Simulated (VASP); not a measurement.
# WSe2 (P6_3/mmc) in VASP: single point with PBE+D3(BJ)

Aim: the single point of WSe2 with PBE+D3(BJ).

Everything below comes from runs of VASP 6.6.1. Logs are shortened: lines on timing, memory, paths and dates and some standing lists are left out, and cuts for length are marked.

## Step 1: The cell of the first run

It takes space group P6_3/mmc (No. 194, hexagonal). The conventional cell has a = 3.279 Å, b = 3.279 Å, c = 12.789 Å, α = 90.00°, β = 90.00°, γ = 120.00°. Within 3.3 Å of W (site symmetry -6m2) lie 6 Se at 2.53 Å and 6 W at 3.28 Å. Se (site symmetry 3m) has 3 W at 2.53 Å and 7 Se at 3.28 to 3.37 Å within 3.4 Å.

## Step 2: Single point, PBE+D3(BJ)

POSCAR reads:

```
WSe2
1.0
    3.2790157712      0.0000000000      0.0000000000
   -1.6395078856      2.8397109573      0.0000000000
    0.0000000000      0.0000000000     12.7885060013
W Se
2 4
Direct
    0.3333333333      0.6666666667      0.2500000000
    0.6666666667      0.3333333333      0.7500000000
    0.3333333333      0.6666666667      0.6182884636
    0.6666666667      0.3333333333      0.1182884636
    0.3333333333      0.6666666667      0.8817115364
    0.6666666667      0.3333333333      0.3817115364
```

INCAR.step1 reads:

```
PREC = Accurate
ENCUT = 400
EDIFF = 1E-6
ISMEAR = 0
SIGMA = 0.02
LREAL = F
LASPH = T
NELM = 120
ALGO = Normal
ISIF = 2
LWAVE = F
LCHARG = T
LMAXMIX = 4
GGA = PE
IVDW = 12
NBANDS = 35
GGA_COMPAT = F
NEDOS = 2001
LORBIT = 11
```

KPOINTS.step1 reads:

```
regular mesh
0
Gamma
  9 9 2
```

INCAR.step2 reads:

```
PREC = Accurate
ENCUT = 400
EDIFF = 1E-6
ISMEAR = -5
SIGMA = 0.02
LREAL = F
LASPH = T
NELM = 120
ALGO = Normal
ISIF = 2
LWAVE = F
LCHARG = F
LMAXMIX = 4
GGA = PE
IVDW = 12
LORBIT = 11
NEDOS = 2001
ICHARG = 11
GGA_COMPAT = F
```

KPOINTS.step2 reads:

```
regular mesh
0
Gamma
  14 14 3
```

Potentials or basis: VASP PAW PBE potentials, release 64 (W_sv, Se).

The run is started by

```console
$ cat potpaw_PBE.64/W_sv/POTCAR potpaw_PBE.64/Se/POTCAR > POTCAR
$ cp INCAR.step1 INCAR
$ cp KPOINTS.step1 KPOINTS
$ mpirun -np 1 vasp_std > vasp.out
$ cp INCAR.step2 INCAR
$ cp KPOINTS.step2 KPOINTS
$ mpirun -np 1 vasp_std > vasp.out
```

OUTCAR:

```text
PREC = Accurate
   ENCUT = 400
   EDIFF = 1E-6
   ISMEAR = -5
   LREAL = F
   LASPH = T
   NELM = 120
   ISIF = 2
   GGA = PE
   IVDW = 12
   LORBIT = 11
   ICHARG = 11
 IVDW          = 12

 ion  position               nearest neighbor table
   1  0.333  0.667  0.250-   4 2.53   6 2.53   4 2.53   6 2.53   4 2.53   6 2.53
   2  0.667  0.333  0.750-   3 2.53   5 2.53   3 2.53   5 2.53   3 2.53   5 2.53
   3  0.333  0.667  0.618-   2 2.53   2 2.53   2 2.53
   4  0.667  0.333  0.118-   1 2.53   1 2.53   1 2.53
   5  0.333  0.667  0.882-   2 2.53   2 2.53   2 2.53
   6  0.667  0.333  0.382-   1 2.53   1 2.53   1 2.53

  LATTYP: Found a hexagonal cell.
 ALAT       =     3.2790157712
 C/A-ratio  =     3.9001050601

  Lattice vectors:

 A1 = (   3.2790157712,   0.0000000000,   0.0000000000)
 A2 = (  -1.6395078856,   2.8397109573,   0.0000000000)
 A3 = (   0.0000000000,   0.0000000000,  12.7885060013)

Analysis of symmetry for initial positions (statically):
=====================================================================
 Subroutine PRICEL returns:
 Original cell was already a primitive cell.

 Routine SETGRP: Setting up the symmetry group for a
 hexagonal supercell.

 Subroutine GETGRP returns: Found 24 space group operations
 (whereof 12 operations were pure point group operations)
 out of a pool of 24 trial point group operations.

The static configuration has the point symmetry D_3d.
 The point group associated with its full space group is D_6h.

Analysis of symmetry for dynamics (positions and initial velocities):
=====================================================================
 Subroutine PRICEL returns:
 Original cell was already a primitive cell.

 Routine SETGRP: Setting up the symmetry group for a
 hexagonal supercell.

 Subroutine GETGRP returns: Found 24 space group operations
 (whereof 12 operations were pure point group operations)
 out of a pool of 24 trial point group operations.

The dynamic configuration has the point symmetry D_3d.
 The point group associated with its full space group is D_6h.

 Subroutine INISYM returns: Found 24 space group operations
 (whereof 12 operations are pure point group operations),
 and found     1 'primitive' translations

----------------------------------------------------------------------------------------

                                     Primitive cell

  volume of cell :     119.0796

  direct lattice vectors                    reciprocal lattice vectors
     3.279015771  0.000000000  0.000000000     0.304969561  0.176074258  0.000000000
    -1.639507886  2.839710957  0.000000000     0.000000000  0.352148516  0.000000000
     0.000000000  0.000000000 12.788506001     0.000000000  0.000000000  0.078195217

  length of vectors
     3.279015771  3.279015771 12.788506001     0.352148516  0.352148516  0.078195217

  position of ions in fractional coordinates (direct lattice)
     0.333333333  0.666666667  0.250000000
     0.666666667  0.333333333  0.750000000
     0.333333333  0.666666667  0.618288464
     0.666666667  0.333333333  0.118288464
     0.333333333  0.666666667  0.881711536
     0.666666667  0.333333333  0.381711536

  ion indices of the primitive-cell ions
   primitive index   ion index
                 1           1
                 2           2
                 3           3
                 4           4
                 5           5
                 6           6

----------------------------------------------------------------------------------------

 KPOINTS: regular mesh

Automatic generation of k-mesh.
 Grid dimensions read from file:
 generate k-points for:   14   14    3

 Generating k-lattice:

  Cartesian coordinates                     Fractional coordinates (reciprocal lattice)
     0.021783540  0.012576733  0.000000000     0.071428571  0.000000000  0.000000000
     0.000000000  0.025153465  0.000000000     0.000000000  0.071428571  0.000000000
     0.000000000  0.000000000  0.026065072     0.000000000  0.000000000  0.333333333

  Length of vectors
     0.025153465  0.025153465  0.026065072

  Shift w.r.t. Gamma in fractional coordinates (k-lattice)
     0.000000000  0.000000000  0.000000000

 TETIRR: Found    511 inequivalent tetrahedra from     3528

 Subroutine IBZKPT returns following result:
 ===========================================

 Found     48 irreducible k-points:

 Following reciprocal coordinates:
            Coordinates               Weight
  0.000000  0.000000  0.000000      1.000000
  0.071429  0.000000  0.000000      6.000000
  0.142857 -0.000000  0.000000      6.000000
  0.214286  0.000000  0.000000      6.000000
  0.285714  0.000000  0.000000      6.000000
  0.357143  0.000000  0.000000      6.000000
[... 16 lines left out ...]
  0.285714  0.285714  0.000000      6.000000
  0.357143  0.285714  0.000000      6.000000
 [... further k-points ...]
   k-points           NKPTS =     48   k-points in BZ     NKDIM =     48   number of bands    NBANDS=     31
   number of dos      NEDOS =   2001   number of ions     NIONS =      6
   total plane-waves  NPLWV =  48384
   dimension x,y,z NGX =    24 NGY =   24 NGZ =   84
   dimension x,y,z NGXF=    48 NGYF=   48 NGZF=  168
   ions per type =               2   4
   NGX,Y,Z   is equivalent  to a cutoff of  12.17, 12.17, 10.92 a.u.
   NGXF,Y,Z  is equivalent  to a cutoff of  24.34, 24.34, 21.84 a.u.
 SYSTEM =  unknown system
   PREC   = accura    normal or accurate (medium, high low for compatibility)
   ISTART =      0    job   : 0-new  1-cont  2-samecut
   ICHARG =     11    charge: 1-file 2-atom 10-const
   ISPIN  =      1    spin polarized calculation?
   LNONCOLLINEAR =      F non collinear calculations
   LSORBIT =      F    spin-orbit coupling
   LASPH  =      T    aspherical Exc in radial PAW
   ENCUT  =  400.0 eV  29.40 Ry    5.42 a.u.   5.35  5.35 20.85*2*pi/ulx,y,z
   NELM   =    120;   NELMIN=  2; NELMDL=  0     # of ELM steps
   EDIFF  = 0.1E-05   stopping-criterion for ELM
   LREAL  =      F    real-space projection
   EDIFFG = 0.1E-04   stopping-criterion for IOM
   NSW    =      0    number of steps for IOM
   IBRION =     -1    ionic relax: 0-MD 1-quasi-New 2-CG
   NFREE  =      0    steps in history (QN), initial steepest desc. (CG)
   ISIF   =      2    stress and relaxation
   ISYM   =      2    0-nonsym 1-usesym 2-fastsym
   POTIM  = 0.5000    time-step for ionic-motion
   TEBEG  =    0.0;   TEEND  =   0.0 temperature during run
   PSTRESS=    0.0 pullay stress
   NELECT =      52.0000    total number of electrons
   NUPDOWN=      -1.0000    fix difference up-down
   EMIN   =  10.00;   EMAX   =-10.00  energy-range for DOS
   EFERMI =   0.00;   METHOD = LEGACY
   ISMEAR =    -5;   SIGMA  =   0.02  broadening in eV -4-tet -1-fermi 0-gaus
   EFERMI_NEDOS =   21; number of points for ismear=-14 and -15
   IALGO  =     38    algorithm
   IMIX   =      4    mixing-type and parameters
     AMIX     =   0.40;   BMIX     =  1.00
     AMIX_MAG =   1.60;   BMIX_MAG =  1.00
  volume/ion in A,a.u.               =      19.85       133.93
  Fermi-wavevector in a.u.,A,eV,Ry     =   1.242024  2.347086 20.988682  1.542625
  Thomas-Fermi vector in A             =   2.376397
   LORBIT       =     11    0 simple, 1 ext, 2 COOP (PROOUT), +10 PAW based schemes
   GGA     = PE    functional components
   LHFCALC =     F    Hartree Fock is set to
   AEXX    =    0.0000 exact exchange contribution
   IVDW    =    12    specifies the selected vdW correction
   LEPSILON=     F    determine dielectric tensor
   LRPA    =     F    only Hartree local field effects (RPA)
 non-spin polarized calculation
 Fermi weights with tetrahedron method with Bloechl corrections
  energy-cutoff  :      400.00
  volume of cell :      119.08
 maximum number of plane-waves:      2225
 NGX is ok and might be reduce to    24

 number of electron      51.9999990 magnetization

 Free energy of the ion-electron system (eV)
  ---------------------------------------------------
  ext. energy  EPLUGINS =         0.00000000
  ---------------------------------------------------
  free energy    TOTEN  =       -43.07733169 eV

  energy without entropy =      -43.07733169  energy(sigma->0) =      -43.07733169

 E-fermi :   6.5642     XC(G=0): -10.8975

 val. band max:        6.5246169502   @ k =   0.0000   0.0000   0.0000
 cond. band min:       7.4358708187   @ k =   0.2143   0.1429   0.0000
 fundamental gap:      0.9112538685
 Fermi energy:         6.5641976392

 k-point     1 :       0.0000    0.0000    0.0000
  band No.  band energies     occupation
      1     -67.8190      2.00000
      2     -67.8190      2.00000
      3     -32.0689      2.00000
      4     -32.0688      2.00000
      5     -31.9316      2.00000
      6     -31.9316      2.00000
[... 23 lines left out ...]
     30       9.2164      0.00000
     31       9.2195      0.00000

 k-point     2 :       0.0714    0.0000    0.0000
  band No.  band energies     occupation
      1     -67.8185      2.00000
      2     -67.8185      2.00000
      3     -32.0666      2.00000
      4     -32.0665      2.00000
      5     -31.9436      2.00000
      6     -31.9436      2.00000
[... 23 lines left out ...]
     30       9.0936      0.00000
     31       9.1111      0.00000

 k-point     3 :       0.1429   -0.0000    0.0000
  band No.  band energies     occupation
      1     -67.8170      2.00000
      2     -67.8170      2.00000
      3     -32.0602      2.00000
      4     -32.0601      2.00000
      5     -31.9773      2.00000
      6     -31.9773      2.00000
[... 703 lines left out ...]
     30       9.1777      0.00000
     31       9.6374      0.00000

 k-point    24 :       0.3571    0.2857    0.0000
  band No.  band energies     occupation
      1     -67.8069      2.00000
      2     -67.8069      2.00000
      3     -32.1186      2.00000
      4     -32.1186      2.00000
      5     -32.0754      2.00000
      6     -32.0754      2.00000
[... 23 lines left out ...]
     30       9.4362      0.00000
     31       9.5711      0.00000

 [... further k-points ...]

------------------------ aborting loop because EDIFF is reached ----------------------------------------

 Edisp (eV)   -2.85288

 E8    (eV) :    -1.2725

  FORCE on cell =-STRESS in cart. coord.  units (eV):
  Direction    XX          YY          ZZ          XY          YZ          ZX
  --------------------------------------------------------------------------------------
  -------------------------------------------------------------------------------------
  Total       0.17946     0.17946     0.25684     0.00000    -0.00000     0.00000
  in kB       2.41460     2.41460     3.45563     0.00000    -0.00000     0.00000
  external pressure =        2.76 kB  Pullay stress =        0.00 kB

 VOLUME and BASIS-vectors are now :
 -----------------------------------------------------------------------------
  energy-cutoff  :      400.00
  volume of cell :      119.08
      direct lattice vectors                 reciprocal lattice vectors
     3.279015771  0.000000000  0.000000000     0.304969561  0.176074258  0.000000000
    -1.639507886  2.839710957  0.000000000     0.000000000  0.352148516  0.000000000
     0.000000000  0.000000000 12.788506001     0.000000000  0.000000000  0.078195217

 POSITION                                       TOTAL-FORCE (eV/Angst)
 -----------------------------------------------------------------------------------
     -0.00000      1.89314      3.19713        -0.000000     -0.000000      0.000000
      1.63951      0.94657      9.59138         0.000000      0.000000      0.000000
     -0.00000      1.89314      7.90699        -0.000000      0.000000     -0.046776
      1.63951      0.94657      1.51273         0.000000     -0.000000     -0.046776
     -0.00000      1.89314     11.27577        -0.000000      0.000000      0.046776
      1.63951      0.94657      4.88152        -0.000000     -0.000000      0.046776
 -----------------------------------------------------------------------------------
    total drift:                               -0.000000      0.000000     -0.000000

  FREE ENERGIE OF THE ION-ELECTRON SYSTEM (eV)
  ---------------------------------------------------
  free  energy   TOTEN  =       -45.9302140288 eV

  energy  without entropy=      -45.9302140288  energy(sigma->0) =      -45.93021403

 total charge

# of ion       s       p       d       tot
------------------------------------------
    1        2.310   6.279   3.381  11.971
    2        2.310   6.279   3.381  11.971
    3        1.477   2.353   0.072   3.902
    4        1.477   2.353   0.072   3.902
    5        1.477   2.353   0.072   3.902
    6        1.477   2.353   0.072   3.902
--------------------------------------------------
tot         10.529  21.973   7.049  39.551
```

It took 2.3 min on 1 thread of Intel Xeon 8481C, shared host; peak memory 0.27 GiB.

Results:

* Valence electrons inside the program's atomic spheres: W 11.97; Se 3.90
* Dispersion energy per atom: -0.475 eV

Caveat: spin-orbit coupling is left out, which moves the levels of the heavy elements.
